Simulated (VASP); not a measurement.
# LiGe16 (a cell with a defect) in VASP: notebook

Runs on LiGe16 (a cell with a defect). Level: PBE+D3(BJ). Tasks: single point.

Program: VASP 6.6.1. These are calculated values, not measurements. Logs are shortened: lines on timing, memory, paths and dates and some standing lists are left out, and cuts for length are marked.

### Step 1. The cell of the first run

The cell holds a defect, 17 atoms: a = 8.004 Å, b = 8.004 Å, c = 8.004 Å, α = 60.00°, β = 60.00°, γ = 60.00°.

### Step 2. Single point, PBE+D3(BJ)

Input file INCAR:

```
SYSTEM = LiGe16
ALGO = Normal
EDIFF = 1E-7
ENCUT = 520
GGA = PE
ISIF = 2
ISMEAR = -1
IVDW = 12
LASPH = .TRUE.
LCHARG = .FALSE.
LREAL = Auto
LWAVE = .FALSE.
NBANDS = 128
NELM = 80
PREC = Accurate
SIGMA = 0.15
```

Input file KPOINTS:

```
k-points
0
G
  2 2 2
  0 0 0
```

Input file POSCAR:

```
LiGe16
1.0
    0.0000000000      5.6600000000      5.6600000000
    5.6600000000      0.0000000000      5.6600000000
    5.6600000000      5.6600000000      0.0000000000
Ge Li
16 1
Direct
   -0.0047526502     -0.0795406360     -0.0794169611
    0.1396819788      0.1036925795      0.0545229682
    0.0428710247      0.0212632509      0.4777296820
    0.2181007067      0.1076413428      0.5933303887
   -0.0334098940      0.4681272085      0.0778621908
    0.1409275618      0.6180653710      0.1607862191
   -0.0399028269      0.5012809187      0.5766166078
    0.0212102473      0.6548851590      0.7032950530
    0.4909540636      0.0052650177      0.0007420495
    0.6524116608      0.1302561837      0.0751325088
    0.5793639576      0.0710777385      0.4330388693
    0.6935424028      0.0701501767      0.6536130742
    0.5056625442      0.5772349823     -0.0534717314
    0.6037544170      0.6047968198      0.1621996466
    0.4057243816      0.4654063604      0.5730212014
    0.5823674912      0.6822261484      0.5839045936
    0.9005565371      0.3699558304      0.4303445230
```

Potentials or basis: VASP PAW PBE potentials, release 64 (Ge_d, Li_sv).

Started as:

```bash
> cat potpaw_PBE.64/Ge_d/POTCAR potpaw_PBE.64/Li_sv/POTCAR > POTCAR
> mpirun -np 1 vasp_std > vasp.out
```

OUTCAR:

```text
SYSTEM = LiGe16
   EDIFF = 1E-7
   ENCUT = 520
   GGA = PE
   ISIF = 2
   ISMEAR = -1
   IVDW = 12
   LASPH = .TRUE.
   LREAL = Auto
   NELM = 80
   PREC = Accurate
 IVDW          = 12

 ion  position               nearest neighbor table
   1  0.995  0.920  0.921-   6 2.38  10 2.44   4 2.52
   2  0.140  0.104  0.055-   9 2.37   5 2.59   3 2.86
   3  0.043  0.021  0.478-  17 2.33  12 2.34   4 2.49   8 2.61   2 2.86
   4  0.218  0.108  0.593-  11 2.43   3 2.49   1 2.52   7 2.75
   5  0.967  0.468  0.078-  17 2.36  14 2.38   8 2.51   2 2.59   6 2.69
   6  0.141  0.618  0.161-   1 2.38  13 2.48   5 2.69   7 2.73
   7  0.960  0.501  0.577-  17 2.23   8 2.26  16 2.60   6 2.73   4 2.75
   8  0.021  0.655  0.703-   7 2.26   5 2.51  15 2.56   3 2.61
   9  0.491  0.005  0.001-  12 2.35   2 2.37  10 2.38  14 2.63
  10  0.652  0.130  0.075-   9 2.38   1 2.44  11 2.45
  11  0.579  0.071  0.433-  12 2.36   4 2.43  10 2.45  16 2.71
  12  0.694  0.070  0.654-   3 2.34   9 2.35  11 2.36  15 2.81
  13  0.506  0.577  0.947-  14 2.36  16 2.41   6 2.48
  14  0.604  0.605  0.162-  13 2.36   5 2.38   9 2.63  15 2.73
  15  0.406  0.465  0.573-   8 2.56  14 2.73  16 2.78  12 2.81
  16  0.582  0.682  0.584-  13 2.41   7 2.60  11 2.71  15 2.78
  17  0.901  0.370  0.430-   7 2.23   3 2.33   5 2.36

  LATTYP: Found a face centered cubic cell.
 ALAT       =    11.3200000000

  Lattice vectors:

 A1 = (   0.0000000000,   5.6600000000,   5.6600000000)
 A2 = (   5.6600000000,   0.0000000000,   5.6600000000)
 A3 = (   5.6600000000,   5.6600000000,   0.0000000000)

Analysis of symmetry for initial positions (statically):
=====================================================================
 Subroutine PRICEL returns:
 Original cell was already a primitive cell.

 Routine SETGRP: Setting up the symmetry group for a
 face centered cubic supercell.

 Subroutine GETGRP returns: Found  1 space group operations
 (whereof  1 operations were pure point group operations)
 out of a pool of 48 trial point group operations.

The static configuration has the point symmetry C_1 .

Analysis of symmetry for dynamics (positions and initial velocities):
=====================================================================
 Subroutine PRICEL returns:
 Original cell was already a primitive cell.

 Routine SETGRP: Setting up the symmetry group for a
 face centered cubic supercell.

 Subroutine GETGRP returns: Found  1 space group operations
 (whereof  1 operations were pure point group operations)
 out of a pool of 48 trial point group operations.

The dynamic configuration has the point symmetry C_1 .

 Subroutine INISYM returns: Found  1 space group operations
 (whereof  1 operations are pure point group operations),
 and found     1 'primitive' translations

----------------------------------------------------------------------------------------

                                     Primitive cell

  volume of cell :     362.6430

  direct lattice vectors                    reciprocal lattice vectors
     0.000000000  5.660000000  5.660000000    -0.088339223  0.088339223  0.088339223
     5.660000000  0.000000000  5.660000000     0.088339223 -0.088339223  0.088339223
     5.660000000  5.660000000  0.000000000     0.088339223  0.088339223 -0.088339223

  length of vectors
     8.004448763  8.004448763  8.004448763     0.153008022  0.153008022  0.153008022

  position of ions in fractional coordinates (direct lattice)
     0.995247350  0.920459364  0.920583039
     0.139681979  0.103692579  0.054522968
     0.042871025  0.021263251  0.477729682
     0.218100707  0.107641343  0.593330389
     0.966590106  0.468127209  0.077862191
     0.140927562  0.618065371  0.160786219
[... 9 lines left out ...]
     0.582367491  0.682226148  0.583904594
     0.900556537  0.369955830  0.430344523

  ion indices of the primitive-cell ions
   primitive index   ion index
                 1           1
                 2           2
                 3           3
                 4           4
                 5           5
                 6           6
[... 9 lines left out ...]
                16          16
                17          17

----------------------------------------------------------------------------------------

 KPOINTS: k-points

Automatic generation of k-mesh.
 Grid dimensions read from file:
 generate k-points for:    2    2    2

 Generating k-lattice:

  Cartesian coordinates                     Fractional coordinates (reciprocal lattice)
    -0.044169611  0.044169611  0.044169611     0.500000000  0.000000000  0.000000000
     0.044169611 -0.044169611  0.044169611     0.000000000  0.500000000  0.000000000
     0.044169611  0.044169611 -0.044169611     0.000000000  0.000000000  0.500000000

  Length of vectors
     0.076504011  0.076504011  0.076504011

  Shift w.r.t. Gamma in fractional coordinates (k-lattice)
     0.000000000  0.000000000  0.000000000

 Subroutine IBZKPT returns following result:
 ===========================================

 Found      8 irreducible k-points:

 Following reciprocal coordinates:
            Coordinates               Weight
  0.000000  0.000000  0.000000      1.000000
  0.500000  0.000000  0.000000      1.000000
  0.000000  0.500000  0.000000      1.000000
  0.000000  0.000000  0.500000      1.000000
  0.500000  0.500000  0.500000      1.000000
  0.500000  0.500000  0.000000      1.000000
  0.000000  0.500000  0.500000      1.000000
  0.500000  0.000000  0.500000      1.000000
   k-points           NKPTS =      8   k-points in BZ     NKDIM =      8   number of bands    NBANDS=    128
   number of dos      NEDOS =    301   number of ions     NIONS =     17
   total plane-waves  NPLWV = 216000
   dimension x,y,z NGX =    60 NGY =   60 NGZ =   60
   dimension x,y,z NGXF=   120 NGYF=  120 NGZF=  120
   ions per type =              16   1
   NGX,Y,Z   is equivalent  to a cutoff of  12.46, 12.46, 12.46 a.u.
   NGXF,Y,Z  is equivalent  to a cutoff of  24.92, 24.92, 24.92 a.u.
 SYSTEM =  LiGe16
   PREC   = accura    normal or accurate (medium, high low for compatibility)
   ISTART =      0    job   : 0-new  1-cont  2-samecut
   ICHARG =      2    charge: 1-file 2-atom 10-const
   ISPIN  =      1    spin polarized calculation?
   LNONCOLLINEAR =      F non collinear calculations
   LSORBIT =      F    spin-orbit coupling
   LASPH  =      T    aspherical Exc in radial PAW
   ENCUT  =  520.0 eV  38.22 Ry    6.18 a.u.  14.88 14.88 14.88*2*pi/ulx,y,z
   NELM   =     80;   NELMIN=  2; NELMDL= -5     # of ELM steps
   EDIFF  = 0.1E-06   stopping-criterion for ELM
   LREAL  =      T    real-space projection
   EDIFFG = 0.1E-05   stopping-criterion for IOM
   NSW    =      0    number of steps for IOM
   IBRION =     -1    ionic relax: 0-MD 1-quasi-New 2-CG
   NFREE  =      0    steps in history (QN), initial steepest desc. (CG)
   ISIF   =      2    stress and relaxation
   ISYM   =      2    0-nonsym 1-usesym 2-fastsym
   POTIM  = 0.5000    time-step for ionic-motion
   TEBEG  =    0.0;   TEEND  =   0.0 temperature during run
   PSTRESS=    0.0 pullay stress
   NELECT =     227.0000    total number of electrons
   NUPDOWN=      -1.0000    fix difference up-down
   EMIN   =  10.00;   EMAX   =-10.00  energy-range for DOS
   EFERMI =   0.00;   METHOD = LEGACY
   ISMEAR =    -1;   SIGMA  =   0.15  broadening in eV -4-tet -1-fermi 0-gaus
   EFERMI_NEDOS =   21; number of points for ismear=-14 and -15
   IALGO  =     38    algorithm
   IMIX   =      4    mixing-type and parameters
     AMIX     =   0.40;   BMIX     =  1.00
     AMIX_MAG =   1.60;   BMIX_MAG =  1.00
  volume/ion in A,a.u.               =      21.33       143.96
  Fermi-wavevector in a.u.,A,eV,Ry     =   1.400416  2.646402 26.683264  1.961165
  Thomas-Fermi vector in A             =   2.523379
   LORBIT       =      0    0 simple, 1 ext, 2 COOP (PROOUT), +10 PAW based schemes
   GGA     = PE    functional components
   LHFCALC =     F    Hartree Fock is set to
   AEXX    =    0.0000 exact exchange contribution
   IVDW    =    12    specifies the selected vdW correction
   LEPSILON=     F    determine dielectric tensor
   LRPA    =     F    only Hartree local field effects (RPA)
 non-spin polarized calculation
  energy-cutoff  :      520.00
  volume of cell :      362.64
 maximum number of plane-waves:      9841
 NGX is ok and might be reduce to    60

 number of electron     226.9999977 magnetization

 Free energy of the ion-electron system (eV)
  ---------------------------------------------------
  ext. energy  EPLUGINS =         0.00000000
  ---------------------------------------------------
  free energy    TOTEN  =       -67.65267565 eV

  energy without entropy =      -67.10563053  energy(sigma->0) =      -67.37915309

 E-fermi :   4.9916     XC(G=0): -10.1647

 val. band max:        4.9564068819   @ k =   0.0000   0.0000   0.0000
 cond. band min:       5.0435617463   @ k =   0.5000   0.5000   0.5000
 fundamental gap:      0.0871548644
 Fermi energy:         4.9915858497

 k-point     1 :       0.0000    0.0000    0.0000
  band No.  band energies     occupation
      1     -41.6110      2.00000
      2     -19.8863      2.00000
      3     -19.8733      2.00000
      4     -19.8431      2.00000
      5     -19.8175      2.00000
      6     -19.8008      2.00000
[... 117 lines left out ...]
    124       6.3845      0.00019
    125       7.3836      0.00000

 k-point     2 :       0.5000    0.0000    0.0000
  band No.  band energies     occupation
      1     -41.6110      2.00000
      2     -19.8930      2.00000
      3     -19.8728      2.00000
      4     -19.8410      2.00000
      5     -19.8191      2.00000
      6     -19.8053      2.00000
[... 885 lines left out ...]
    124       8.4331      0.00000
    125       8.6012      0.00000
 [bands above 125 left out]

------------------------ aborting loop because EDIFF is reached ----------------------------------------

 Edisp (eV)   -5.22231

 E8    (eV) :    -2.3240

  FORCE on cell =-STRESS in cart. coord.  units (eV):
  Direction    XX          YY          ZZ          XY          YZ          ZX
  --------------------------------------------------------------------------------------
  -------------------------------------------------------------------------------------
  Total       9.85810    11.81751     5.71253     3.27094     6.55895    -1.27574
  in kB      43.55365    52.21044    25.23829    14.45119    28.97781    -5.63630
  external pressure =       40.33 kB  Pullay stress =        0.00 kB

 VOLUME and BASIS-vectors are now :
 -----------------------------------------------------------------------------
  energy-cutoff  :      520.00
  volume of cell :      362.64
      direct lattice vectors                 reciprocal lattice vectors
     0.000000000  5.660000000  5.660000000    -0.088339223  0.088339223  0.088339223
     5.660000000  0.000000000  5.660000000     0.088339223 -0.088339223  0.088339223
     5.660000000  5.660000000  0.000000000     0.088339223  0.088339223 -0.088339223

 POSITION                                       TOTAL-FORCE (eV/Angst)
 -----------------------------------------------------------------------------------
     10.42030     10.84360     10.84290         0.296273     -0.212275      0.620107
      0.89550      1.09920      1.37750         0.691655     -0.552436     -0.904304
      2.82430      2.94660      0.36300        -2.263598      0.574230      0.320953
      3.96750      4.59270      1.84370         1.038419     -0.451270     -0.114964
      3.09030      5.91160      8.12050        -1.038803      0.143038      0.940995
      4.40830      1.70770      4.29590         0.050176      0.751416     -0.780689
[... 9 lines left out ...]
      7.16630      6.60110      7.15760        -0.253551     -0.335724      0.025791
      4.52970      7.53290      7.19110         0.320475     -0.539030     -0.421490
 -----------------------------------------------------------------------------------
    total drift:                               -0.001352     -0.003966      0.005547

  FREE ENERGIE OF THE ION-ELECTRON SYSTEM (eV)
  ---------------------------------------------------
  free  energy   TOTEN  =       -72.8749867971 eV

  energy  without entropy=      -72.3279416799  energy(sigma->0) =      -72.60146424
```

It took 8.2 min on 1 thread of AMD EPYC 9R45 (Zen 5), shared host; peak memory 0.58 GiB.

Results:

| Item | Value |
| --- | --- |
| Free energy | -72.8750 eV |
| Largest force | 2.357 eV/Å |
| Band gap on the k mesh | zero (an odd number of electrons rules out a gap without spin polarisation) |
| Dispersion energy per atom | -0.307 eV |

Forces on the atoms (eV/Å):
```
Ge   0.296 -0.212  0.620
Ge   0.692 -0.552 -0.904
Ge  -2.264  0.574  0.321
Ge   1.038 -0.451 -0.115
Ge  -1.039  0.143  0.941
Ge   0.050  0.751 -0.781
Ge  -1.224 -0.441 -0.122
Ge   1.321  0.961  1.365
Ge  -0.358  0.953 -1.045
Ge   0.946 -0.336  1.271
Ge  -0.793 -0.383 -0.664
Ge   0.628 -0.407  0.089
Ge  -0.580  0.167 -1.314
Ge   1.629 -0.002 -0.353
Ge  -0.410  0.109  1.086
Ge  -0.254 -0.336  0.026
Li   0.320 -0.539 -0.421
```

Caveat: the k points lie up to 0.48 Å⁻¹ apart, too coarse for converged energies and pressures of a metal; the cutoff is under 1.25 times the usual one of these potentials, so pressure, stress and relaxed cells hold a basis-set (Pulay) error; the atoms stand as in a frame of molecular dynamics; an odd number of electrons without spin polarisation forces a metal; a magnetic or distorted state may lie lower.

### Step 3. Single point, PBE+D3(BJ)

Input file INCAR:

```
SYSTEM = LiGe16
PREC = Accurate
ENCUT = 520
EDIFF = 1E-6
ISMEAR = -1
SIGMA = 0.15
LREAL = Auto
LASPH = .True.
NELM = 60
ALGO = Normal
ISIF = 2
LWAVE = .False.
LCHARG = .True.
GGA = PE
IVDW = 12
LELF = .True.
LVHAR = .True.
NBANDS = 128
```

Input file KPOINTS:

```
regular mesh
0
Gamma
  2 2 2
  0 0 0
```

Input file POSCAR:

```
LiGe16
1.0
    0.0000000000      5.6600000000      5.6600000000
    5.6600000000      0.0000000000      5.6600000000
    5.6600000000      5.6600000000      0.0000000000
Ge Li
16 1
Direct
    0.0082773852     -0.0794081272     -0.1005035336
    0.1206183746      0.1245583039      0.0421731449
    0.1225353357     -0.0388427562      0.3852915194
    0.2172614841      0.1291872792      0.5873144876
   -0.0383833922      0.4798321555      0.0704151943
    0.1167226148      0.6023586572      0.2053091873
   -0.0606802120      0.4525000000      0.6069876325
    0.0351943463      0.6733215548      0.7132332155
    0.4969611307     -0.0369257951      0.0241519435
    0.6411042403      0.1809452297      0.0471996466
    0.5878710247      0.0782067138      0.4217579505
    0.7156890459      0.0783215548      0.6538692580
    0.4967402827      0.5320406360     -0.0203798587
    0.5699204947      0.6188250883      0.1921996466
    0.4325795053      0.4990636042      0.5650706714
    0.5464575972      0.7052031802      0.5997438163
    0.7921643110      0.3974823322      0.4207862191
```

Potentials or basis: VASP PAW PBE potentials, release 64 (Ge_d, Li_sv).

Started as:

```bash
> cat potpaw_PBE.64/Ge_d/POTCAR potpaw_PBE.64/Li_sv/POTCAR > POTCAR
> mpirun -np 1 vasp_std > vasp.out
```

Run time: 8.5 min. Hardware: 1 thread of AMD EPYC 9R45 (Zen 5), shared host; peak memory 0.59 GiB.

The run converged. Its results:

```
Free energy                : -73.1530 eV
Largest force              : 2.401 eV/Å
Band gap on the k mesh     : zero (an odd number of electrons rules out a gap without spin polarisation)
Dispersion energy per atom : -0.302 eV
```

Forces in eV/Å, atoms in the order of the input:
```
Ge   0.570  0.069 -0.425
Ge  -0.600 -0.800  0.077
Ge   1.087  1.128  0.078
Ge  -0.609 -0.450 -0.351
Ge  -0.146  0.444  0.302
Ge  -0.287 -0.457 -0.140
Ge   1.100 -0.097  1.181
Ge  -1.071 -0.753 -0.134
Ge   1.025 -1.181  1.821
Ge  -1.492  1.173 -0.939
Ge  -0.513  0.172 -0.586
Ge   0.020  0.010 -0.177
Ge   1.192 -0.921  0.284
Ge  -1.314  0.329 -0.727
Ge   0.503 -0.317 -1.459
Ge   0.507  0.686  0.901
Li   0.028  0.964  0.292
```

Levels at points of the mesh, in eV from the Fermi level:
```csv
k point,band 109,band 110,band 111,band 112,band 113,band 114,band 115,band 116,band 117,band 118
"(0.00, 0.00, 0.00)",-0.79,-0.67,-0.58,-0.42,-0.33,-0.07,0.11,0.21,0.25,0.45
"(0.50, 0.00, 0.00)",-1.33,-0.99,-0.73,-0.56,-0.36,-0.06,0.31,0.55,0.71,0.86
"(0.00, 0.50, 0.00)",-1.20,-0.76,-0.74,-0.26,-0.17,0.23,0.39,0.64,0.80,0.94
"(0.00, 0.00, 0.50)",-1.36,-0.83,-0.72,-0.49,-0.12,-0.02,0.24,0.47,0.74,0.90
"(0.50, 0.50, 0.50)",-1.43,-1.04,-0.92,-0.50,-0.45,-0.16,-0.07,0.43,0.57,0.86
"(0.50, 0.50, 0.00)",-1.18,-1.05,-0.83,-0.60,-0.38,0.23,0.33,0.51,1.17,1.53
"(0.00, 0.50, 0.50)",-1.32,-1.29,-1.04,-0.76,-0.62,0.29,0.82,1.26,1.32,1.59
"(0.50, 0.00, 0.50)",-1.38,-1.07,-0.76,-0.54,-0.37,0.09,0.59,1.23,1.32,1.36
```

Caveat: the k points lie up to 0.48 Å⁻¹ apart, too coarse for converged energies and pressures of a metal; the cutoff is under 1.25 times the usual one of these potentials, so pressure, stress and relaxed cells hold a basis-set (Pulay) error; the atoms stand as in a frame of molecular dynamics; an odd number of electrons without spin polarisation forces a metal; a magnetic or distorted state may lie lower.

The gap in the log of VASP goes by the Fermi energy; the results here count the filled bands.